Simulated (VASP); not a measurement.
# Ti (P6_3/mmc) in VASP: a series of runs, part 2 of 2

VASP 6.6.1.

### 5 Single point, PBEsol

This run uses another cell than the first one, of 16.75 Å³/atom.

INCAR

```
SYSTEM = Ti
ALGO     = Normal         ! electronic algorithm
EDIFF    = 1E-6           ! SCF threshold, eV
ENCUT    = 500            ! plane-wave cutoff, eV
GGA      = PS             ! functional
GGA_COMPAT= .False.      
ISIF     = 2              ! what is computed and relaxed
ISMEAR   = 1              ! smearing method
LASPH    = .True.         ! aspherical terms in the spheres
LCHARG   = .False.        ! write CHGCAR
LREAL    = .False.        ! projectors in reciprocal space
LWAVE    = .False.        ! write WAVECAR
NBANDS   = 19             ! bands
NELM     = 120            ! most SCF steps
PREC     = Accurate       ! precision mode
SIGMA    = 0.1            ! smearing width, eV
```

KPOINTS

```
k-points
0
Gamma
  7 7 4
  0 0 0
```

POSCAR

```
Ti
1.0
    2.8889204810      0.0000000000      0.0000000000
   -1.4444602405      2.5018785261      0.0000000000
    0.0000000000      0.0000000000      4.6359004670
Ti
2
Direct
    0.3333333333      0.6666666667      0.2500000000
    0.6666666667      0.3333333333      0.7500000000
```

Potentials or basis: VASP PAW PBE potentials, release 64 (Ti_sv).

Started as:

```sh
> cat potpaw_PBE.64/Ti_sv/POTCAR > POTCAR
> mpirun -np 1 vasp_std > vasp.out
```

OUTCAR:

```text
SYSTEM = Ti
   EDIFF = 1E-6
   ENCUT = 500
   GGA = PS
   ISIF = 2
   ISMEAR = 1
   LASPH = .True.
   LREAL = .False.
   NELM = 120
   PREC = Accurate

 ion  position               nearest neighbor table
   1  0.333  0.667  0.250-   2 2.86   2 2.86   2 2.86   2 2.86   2 2.86   2 2.86
   2  0.667  0.333  0.750-   1 2.86   1 2.86   1 2.86   1 2.86   1 2.86   1 2.86

  LATTYP: Found a hexagonal cell.
 ALAT       =     2.8889204810
 C/A-ratio  =     1.6047172283

  Lattice vectors:

 A1 = (   2.8889204810,   0.0000000000,   0.0000000000)
 A2 = (  -1.4444602405,   2.5018785261,   0.0000000000)
 A3 = (   0.0000000000,   0.0000000000,   4.6359004670)

Analysis of symmetry for initial positions (statically):
=====================================================================
 Subroutine PRICEL returns:
 Original cell was already a primitive cell.

 Routine SETGRP: Setting up the symmetry group for a
 hexagonal supercell.

 Subroutine GETGRP returns: Found 24 space group operations
 (whereof 12 operations were pure point group operations)
 out of a pool of 24 trial point group operations.

The static configuration has the point symmetry D_3d.
 The point group associated with its full space group is D_6h.

Analysis of symmetry for dynamics (positions and initial velocities):
=====================================================================
 Subroutine PRICEL returns:
 Original cell was already a primitive cell.

 Routine SETGRP: Setting up the symmetry group for a
 hexagonal supercell.

 Subroutine GETGRP returns: Found 24 space group operations
 (whereof 12 operations were pure point group operations)
 out of a pool of 24 trial point group operations.

The dynamic configuration has the point symmetry D_3d.
 The point group associated with its full space group is D_6h.

 Subroutine INISYM returns: Found 24 space group operations
 (whereof 12 operations are pure point group operations),
 and found     1 'primitive' translations

----------------------------------------------------------------------------------------

                                     Primitive cell

  volume of cell :      33.5070

  direct lattice vectors                    reciprocal lattice vectors
     2.888920481  0.000000000  0.000000000     0.346150061  0.199849831  0.000000000
    -1.444460240  2.501878526  0.000000000     0.000000000  0.399699662  0.000000000
     0.000000000  0.000000000  4.635900467     0.000000000  0.000000000  0.215707824

  length of vectors
     2.888920481  2.888920481  4.635900467     0.399699662  0.399699662  0.215707824

  position of ions in fractional coordinates (direct lattice)
     0.333333333  0.666666667  0.250000000
     0.666666667  0.333333333  0.750000000

  ion indices of the primitive-cell ions
   primitive index   ion index
                 1           1
                 2           2

----------------------------------------------------------------------------------------

 KPOINTS: k-points

Automatic generation of k-mesh.
 Grid dimensions read from file:
 generate k-points for:    7    7    4

 Generating k-lattice:

  Cartesian coordinates                     Fractional coordinates (reciprocal lattice)
     0.049450009  0.028549976  0.000000000     0.142857143  0.000000000  0.000000000
     0.000000000  0.057099952  0.000000000     0.000000000  0.142857143  0.000000000
     0.000000000  0.000000000  0.053926956     0.000000000  0.000000000  0.250000000

  Length of vectors
     0.057099952  0.057099952  0.053926956

  Shift w.r.t. Gamma in fractional coordinates (k-lattice)
     0.000000000  0.000000000  0.000000000

 Subroutine IBZKPT returns following result:
 ===========================================

 Found     24 irreducible k-points:

 Following reciprocal coordinates:
            Coordinates               Weight
  0.000000  0.000000  0.000000      1.000000
  0.142857  0.000000  0.000000      6.000000
  0.285714  0.000000  0.000000      6.000000
  0.428571 -0.000000  0.000000      6.000000
  0.142857  0.142857  0.000000      6.000000
  0.285714  0.142857  0.000000     12.000000
[... 16 lines left out ...]
  0.428571  0.142857  0.500000      6.000000
  0.285714  0.285714  0.500000      6.000000
   k-points           NKPTS =     24   k-points in BZ     NKDIM =     24   number of bands    NBANDS=     19
   number of dos      NEDOS =    301   number of ions     NIONS =      2
   total plane-waves  NPLWV =  20736
   dimension x,y,z NGX =    24 NGY =   24 NGZ =   36
   dimension x,y,z NGXF=    48 NGYF=   48 NGZF=   72
   ions per type =               2
   NGX,Y,Z   is equivalent  to a cutoff of  13.81, 13.81, 12.91 a.u.
   NGXF,Y,Z  is equivalent  to a cutoff of  27.62, 27.62, 25.82 a.u.
 SYSTEM =  Ti
   PREC   = accura    normal or accurate (medium, high low for compatibility)
   ISTART =      0    job   : 0-new  1-cont  2-samecut
   ICHARG =      2    charge: 1-file 2-atom 10-const
   ISPIN  =      1    spin polarized calculation?
   LNONCOLLINEAR =      F non collinear calculations
   LSORBIT =      F    spin-orbit coupling
   LASPH  =      T    aspherical Exc in radial PAW
   ENCUT  =  500.0 eV  36.75 Ry    6.06 a.u.   5.27  5.27  8.45*2*pi/ulx,y,z
   NELM   =    120;   NELMIN=  2; NELMDL= -5     # of ELM steps
   EDIFF  = 0.1E-05   stopping-criterion for ELM
   LREAL  =      F    real-space projection
   EDIFFG = 0.1E-04   stopping-criterion for IOM
   NSW    =      0    number of steps for IOM
   IBRION =     -1    ionic relax: 0-MD 1-quasi-New 2-CG
   NFREE  =      0    steps in history (QN), initial steepest desc. (CG)
   ISIF   =      2    stress and relaxation
   ISYM   =      2    0-nonsym 1-usesym 2-fastsym
   POTIM  = 0.5000    time-step for ionic-motion
   TEBEG  =    0.0;   TEEND  =   0.0 temperature during run
   PSTRESS=    0.0 pullay stress
   NELECT =      24.0000    total number of electrons
   NUPDOWN=      -1.0000    fix difference up-down
   EMIN   =  10.00;   EMAX   =-10.00  energy-range for DOS
   EFERMI =   0.00;   METHOD = LEGACY
   ISMEAR =     1;   SIGMA  =   0.10  broadening in eV -4-tet -1-fermi 0-gaus
   EFERMI_NEDOS =   21; number of points for ismear=-14 and -15
   IALGO  =     38    algorithm
   IMIX   =      4    mixing-type and parameters
     AMIX     =   0.40;   BMIX     =  1.00
     AMIX_MAG =   1.60;   BMIX_MAG =  1.00
  volume/ion in A,a.u.               =      16.75       113.06
  Fermi-wavevector in a.u.,A,eV,Ry     =   1.464760  2.767996 29.191615  2.145523
  Thomas-Fermi vector in A             =   2.580698
   LORBIT       =      0    0 simple, 1 ext, 2 COOP (PROOUT), +10 PAW based schemes
   GGA     = PS    functional components
   LHFCALC =     F    Hartree Fock is set to
   AEXX    =    0.0000 exact exchange contribution
   IVDW    =     0    specifies the selected vdW correction
   LEPSILON=     F    determine dielectric tensor
   LRPA    =     F    only Hartree local field effects (RPA)
 non-spin polarized calculation
 Methfessel and Paxton  Order N= 1 SIGMA  =   0.10
  energy-cutoff  :      500.00
  volume of cell :       33.51
 maximum number of plane-waves:       862
 NGX is ok and might be reduce to    24

 number of electron      24.0000001 magnetization

 Free energy of the ion-electron system (eV)
  ---------------------------------------------------
  ext. energy  EPLUGINS =         0.00000000
  ---------------------------------------------------
  free energy    TOTEN  =       -16.67930412 eV

  energy without entropy =      -16.68048984  energy(sigma->0) =      -16.67969936

 E-fermi :   8.6793     XC(G=0): -11.8098

 val. band max:        8.6425464665   @ k =   0.2857   0.2857   0.2500
 cond. band min:       8.6998407526   @ k =   0.1429   0.0000   0.0000
 fundamental gap:      0.0572942862
 Fermi energy:         8.6792885326

 k-point     1 :       0.0000    0.0000    0.0000
  band No.  band energies     occupation
      1     -47.9802      2.00000
      2     -47.8265      2.00000
      3     -24.6929      2.00000
      4     -23.9826      2.00000
      5     -23.9826      2.00000
      6     -23.9067      2.00000
[... 11 lines left out ...]
     18      10.3416     -0.00000
     19      11.8957      0.00000
[... 485 lines left out ...]
 k-point    24 :       0.2857    0.2857    0.5000
  band No.  band energies     occupation
      1     -47.8068      2.00000
      2     -47.8068      2.00000
      3     -24.5116      2.00000
      4     -24.5116      2.00000
      5     -24.2692      2.00000
      6     -24.2692      2.00000
[... 11 lines left out ...]
     18      12.0260      0.00000
     19      14.6900      0.00000

------------------------ aborting loop because EDIFF is reached ----------------------------------------

  FORCE on cell =-STRESS in cart. coord.  units (eV):
  Direction    XX          YY          ZZ          XY          YZ          ZX
  --------------------------------------------------------------------------------------
  -------------------------------------------------------------------------------------
  Total       -0.0942105     -0.0942105     -0.0589759      0.0000000     -0.0000000      0.0000000
  in kB       -4.5047863     -4.5047863     -2.8200032      0.0000000     -0.0000000      0.0000000
  external PRESSURE =      -3.9431919 kB  Pullay stress =       0.0000000 kB

 VOLUME and BASIS-vectors are now :
 -----------------------------------------------------------------------------
  energy-cutoff  :      500.00
  volume of cell :       33.51
      direct lattice vectors                 reciprocal lattice vectors
     2.888920481  0.000000000  0.000000000     0.346150061  0.199849831  0.000000000
    -1.444460240  2.501878526  0.000000000     0.000000000  0.399699662  0.000000000
     0.000000000  0.000000000  4.635900467     0.000000000  0.000000000  0.215707824

 POSITION                                       TOTAL-FORCE (eV/Angst)
 -----------------------------------------------------------------------------------
     -0.00000      1.66792      1.15898        -0.000000      0.000000      0.000000
      1.44446      0.83396      3.47693         0.000000      0.000000      0.000000
 -----------------------------------------------------------------------------------
    total drift:                                0.000000     -0.000000      0.000000

  FREE ENERGIE OF THE ION-ELECTRON SYSTEM (eV)
  ---------------------------------------------------
  free  energy   TOTEN  =       -16.6793041192 eV

  energy  without entropy=      -16.6804898382  energy(sigma->0) =      -16.67969936
```

Run time: 11 s. Hardware: 1 thread of Intel Xeon 8481C, shared host; peak memory 0.15 GiB.

Results:

```yaml
Free_energy: -16.6793 eV
Pressure: -0.4 GPa
Band_gap_on_the_k_mesh: zero (bands 12 and 13 overlap by 1.00 eV)
```

Stress tensor (GPa, compression positive):
```
-0.45  0.00  0.00
 0.00 -0.45  0.00
 0.00  0.00 -0.28
```

Caveat: the PAW data sets were made with another functional, which shifts forces and pressure a little.

### 6 Relaxation of cell and atoms, PBEsol

INCAR

```
SYSTEM = Ti
  PREC = Accurate
  ENCUT = 500
  EDIFF = 1E-7
  ISMEAR = 1
  SIGMA = 0.1
  LREAL = .False.
  LASPH = .True.
  NELM = 120
  ALGO = Normal
  ISIF = 3
  LWAVE = .False.
  LCHARG = .False.
  GGA = PS
  IBRION = 2
  NSW = 80
  EDIFFG = -0.01
  GGA_COMPAT = .False.
  NELMIN = 4
```

KPOINTS

```
Automatic mesh
0
Gamma
  7 7 4
  0 0 0
```

POSCAR

```
Ti
1.0
    2.9200000000      0.0000000000      0.0000000000
   -1.4600000000      2.5287941791      0.0000000000
    0.0000000000      0.0000000000      4.7683600000
Ti
2
Direct
    0.3333333333      0.6666666667      0.2500000000
    0.6666666667      0.3333333333      0.7500000000
```

Potentials or basis: VASP PAW PBE potentials, release 64 (Ti_sv).

Started as:

```sh
> cat potpaw_PBE.64/Ti_sv/POTCAR > POTCAR
> mpirun -np 1 vasp_std > vasp.out
```

Wall time 54 s (1 thread of Intel Xeon 8481C, shared host); peak memory 0.16 GiB.

Results (log left out):

```
Free energy                           : -16.6804 eV
Relaxed volume                        : 16.69 Å³/atom
Relaxed cell                          : a = 2.884 Å, b = 2.884 Å, c = 4.634 Å, α = 90.00°, β = 90.00°, γ = 120.00°
Space group after relaxing (to 0.1 Å) : P6_3/mmc (No. 194)
Energy gained by relaxing             : 18.1 meV/atom
Ionic steps                           : 6
Pressure after relaxing               : 0.1 GPa
Band gap on the k mesh                : zero (bands 12 and 13 overlap by 1.00 eV)
```

Step by step:
```csv
step,energy change (eV),largest force (eV/Å),pressure (GPa),volume (Å³)
1,0.0000,0.0000,-5.79,35.21
2,-0.0148,0.0000,5.22,32.07
3,-0.0353,0.0000,0.06,33.38
4,-0.0353,0.0000,0.20,33.35
5,-0.0360,0.0000,0.13,33.36
6,-0.0361,0.0000,0.08,33.37
```

Final structure:
```
Ti
1.0
     2.88363    0.00000    0.00000
    -1.44181    2.49729    0.00000
     0.00000    0.00000    4.63447
Ti
2
Direct
  0.33333 0.66667 0.25000
  0.66667 0.33333 0.75000
```

Levels at points of the mesh, in eV from the Fermi level:
```tsv
k point	band 9	band 10	band 11	band 12	band 13	band 14	band 15	band 16
(0.00, 0.00, 0.00)	-6.39	-2.89	0.68	0.71	0.71	0.74	1.22	1.22
(0.00, 0.00, 0.50)	-4.51	-4.51	-0.06	-0.06	0.64	0.64	0.64	0.64
```

Caveat: the PAW data sets were made with another functional, which shifts forces and pressure a little.

### 7 Single point, PBEsol

This run uses another cell than the first one, of 14.66 Å³/atom.

INCAR

```
SYSTEM = Ti
ALGO = Normal
EDIFF = 1E-6
ENCUT = 500
GGA = PS
GGA_COMPAT = .FALSE.
ISIF = 2
ISMEAR = 1
LASPH = .TRUE.
LCHARG = .TRUE.
LELF = .TRUE.
LREAL = .FALSE.
LVHAR = .TRUE.
LWAVE = .FALSE.
NBANDS = 19
NELM = 120
PREC = Accurate
SIGMA = 0.1
```

KPOINTS

```
k-points
0
G
  7 7 4
  0 0 0
```

POSCAR

```
Ti
1.0
    2.7692118552      0.0000000000      0.0000000000
   -1.3846059276      2.3982078151      0.0000000000
    0.0000000000      0.0000000000      4.4140267078
Ti
2
Direct
    0.3333333333      0.6666666667      0.2500000000
    0.6666666667      0.3333333333      0.7500000000
```

Started as:

```sh
> cat potpaw_PBE.64/Ti_sv/POTCAR > POTCAR
> mpirun -np 1 vasp_std > vasp.out
```

Wall time 12 s (1 thread of Intel Xeon 8481C, shared host); peak memory 0.14 GiB.

The run converged. Its results:

* Free energy: -16.4514 eV
* Pressure: 19.2 GPa
* Band gap on the k mesh: zero (bands 12 and 13 overlap by 0.98 eV)

Stress tensor (GPa, compression positive):
```
19.18  0.00  0.00
 0.00 19.18  0.00
 0.00  0.00 19.37
```

Levels at points of the mesh, in eV from the Fermi level:
```csv
k point,band 9,band 10,band 11,band 12,band 13,band 14,band 15,band 16
"(0.00, 0.00, 0.00)",-6.66,-3.24,0.75,0.75,0.87,1.21,1.38,1.38
"(0.00, 0.00, 0.50)",-4.58,-4.58,-0.04,-0.04,0.65,0.65,0.65,0.65
```

Caveat: the k points lie up to 0.37 Å⁻¹ apart, too coarse for converged energies and pressures of a metal; the PAW data sets were made with another functional, which shifts forces and pressure a little.

### 8 Overview

```tsv
task	cell	gap on the mesh (eV)	pressure (GPa)
relaxation of cell and atoms	relaxed to 5 GPa from a = 2.920, b = 2.920, c = 4.768 Å, angles 90.0, 90.0, 120.0°, 2 atoms	none	5.1
single point	a = 2.816, b = 2.816, c = 4.534 Å, angles 90.0, 90.0, 120.0°, 2 atoms	none	9.4
single point	a = 2.850, b = 2.850, c = 4.582 Å, angles 90.0, 90.0, 120.0°, 2 atoms	none	4.5
single point	a = 2.889, b = 2.889, c = 4.636 Å, angles 90.0, 90.0, 120.0°, 2 atoms	none	-0.4
relaxation of cell and atoms	relaxed from a = 2.920, b = 2.920, c = 4.768 Å, angles 90.0, 90.0, 120.0°, 2 atoms	none	0.1
single point	a = 2.769, b = 2.769, c = 4.414 Å, angles 90.0, 90.0, 120.0°, 2 atoms	none	19.2
```

Alike in all rows: level PBEsol; potentials or basis VASP PAW PBE potentials, release 64 (Ti_sv); no spin polarisation; k mesh 7 × 7 × 4; cutoff (eV) 500; smearing methfessel-paxton 0.1 eV.

Caveats: some runs use coarse meshes; the PAW data sets were made with another functional, which shifts forces and pressure a little; the cell is relaxed towards a set pressure, so the run minimises the enthalpy, not the energy (at least some runs).

Absolute energies hang on the potentials; compare differences alone.

The gap in the log of VASP goes by the Fermi energy; the results here count the filled bands.